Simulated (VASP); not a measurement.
Input of a VASP 6.6.1 run:

INCAR

```
  PREC = Accurate
  ENCUT = 520
  EDIFF = 1E-6
  ISMEAR = -1
  SIGMA = 0.01
  LREAL = F
  LASPH = T
  NELM = 120
  ALGO = Normal
  ISIF = 2
  LWAVE = F
  LCHARG = T
  GGA = PE
  LELF = T
  LVHAR = T
  NBANDS = 108
  NELECT = 186.0
  GGA_COMPAT = F
```

The input KPOINTS:

```
Automatic mesh
0
Gamma
  1 1 1
```

File POSCAR:

```
Zr6GeO16
1.0
   -3.6208091400      3.6208091400      5.2841687500
    3.6208091400     -3.6208091400      5.2841687500
    3.6208091400      3.6208091400     -5.2841687500
Zr Ge O
6 1 16
Direct
    0.0494693470     -0.0106009278     -0.0306456363
    0.0329869086      0.4572337939      0.4865796378
    0.5207467438     -0.0142521818      0.5169151225
    0.5232653018      0.5515285977      0.0590000720
    0.0433797278      0.0192418910      0.5383764856
    0.5349443312      0.0215035703      0.0129476584
   -0.3228148116      0.6014056791     -0.2173359516
    0.2900804999      0.1532512772     -0.0021297726
    0.4100482004      0.6530074302      0.7485136320
    0.8552452082      0.0878969740      0.6798553596
    0.8129528981      0.7178724930      0.1325261789
    0.2121547790      0.3618441106      0.7483952882
    0.1780915579      0.9638119286      0.2587782078
    0.6874236693      0.3524127772      0.1397429360
    0.7162262848      0.9050567295      0.8412390386
    0.3452269564     -0.0306094789      0.6463442036
    0.4696358843      0.6480145215      0.3219263858
    0.8510520729      0.1504538359      0.3397567926
    0.8786511007      0.5775487896      0.7204058262
    0.0843652570      0.3112032283      0.2223052828
    0.0074418671      0.7648036594      0.5860321320
    0.5630819890      0.3280082894      0.6764264299
    0.4841832597      0.8962098102      0.1798825828
```

Potentials or basis: VASP PAW PBE potentials, release 64 (Zr_sv, Ge_d, O).

Run with:

```console
$ cat potpaw_PBE.64/Zr_sv/POTCAR potpaw_PBE.64/Ge_d/POTCAR potpaw_PBE.64/O/POTCAR > POTCAR
$ mpirun -np 1 vasp_gam > vasp.out
```

Q: Estimate the largest force.

A: 0.352 eV/Å.

Forces on the atoms (eV/Å):
```
Zr  -0.280  0.007 -0.007
Zr  -0.030 -0.013 -0.039
Zr   0.045 -0.012  0.051
Zr  -0.043  0.000 -0.026
Zr  -0.119  0.009  0.033
Zr  -0.041 -0.030 -0.015
Ge   0.113 -0.125  0.052
O    0.045 -0.047  0.085
O   -0.164  0.012  0.098
O   -0.187 -0.010  0.034
O    0.154 -0.024 -0.016
O   -0.099 -0.020  0.048
O    0.233  0.029 -0.154
O    0.054  0.079 -0.015
O    0.034  0.021  0.055
O   -0.004  0.107  0.019
O    0.035  0.043 -0.059
O    0.148 -0.073 -0.182
O    0.291  0.143  0.136
O   -0.151 -0.036 -0.088
O   -0.026  0.118  0.065
O   -0.029  0.115  0.090
O    0.022 -0.294 -0.167
```

Caveat: the k points lie up to 1.05 Å⁻¹ apart, too coarse for converged energies, forces and pressures; the cell carries a net charge on a neutralising background, which shifts energy and pressure.

The PBE single point behind this (23 atoms in its input) took 1.9 min of wall time on one MPI rank of Intel Xeon 8481C. The host was shared with other jobs, which can slow a run.
